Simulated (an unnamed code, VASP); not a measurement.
**PbSe: VASP beside the unnamed code**

```
Pb Se
1.0
     5.34946    0.00000    0.00000
     0.00000    5.34946    0.00000
     0.00000    0.00000    4.22127
Pb Se
2 2
Direct
  0.50000 0.00000 0.33720
  0.00000 0.50000 0.68175
  0.00000 0.00000 0.00000
  0.50000 0.50000 0.00000
```

Alike in both runs: task single point; functional PBE; k mesh 6 × 6 × 8; occupations gaussian, width 0.05 eV; no spin polarisation.

```csv
,VASP,unnamed code
version,VASP 6.6.1,unnamed code
potentials or method,"VASP PAW PBE potentials, release 64 (Pb_d, Se)","scalar-relativistic, plane waves, PAW"
plane-wave cutoff (eV),520,420
valence electrons in the cell,40,60
```

|  | VASP | unnamed code | unnamed code less VASP |
| --- | --- | --- | --- |
| gap on the k mesh at the Fermi level (eV) | 0.37 | 0.37 | +0.004 |
| least direct gap on the mesh (eV) | 0.79 | 0.79 | 0.000 |
| pressure (GPa) | -0.4 | -0.4 | +0.01 |
| traceless stress, the component that is largest in VASP (GPa) | -0.15 | -0.14 | +0.014 |
| rms of the force components (eV/Å) | 0.067 | 0.068 | +0.0013 |

Atom by atom the forces differ by 0.002 eV/Å (rms over components). With one functional, cell and mesh, what is left measures potentials, basis and numerics. VASP's potentials hold 40 valence electrons a cell and the unnamed code's 60, so a difference there can come from the potentials and not from the codes.

Neither program's run includes spin-orbit coupling.

How long it took:

- unnamed code: 9.7 s of wall time on 2 threads of an Arm Neoverse V2, started by `dft run input.yaml --threads 2 --pin off --max-ram 2662MiB --backend cpu --events-out ev --progress --plain --runs-dir out`.

Each time is that of a single run on a shared host, so it is rough. A run may also have computed things that aren't shown. The unnamed code was a development build. These times show the scale of the cost.
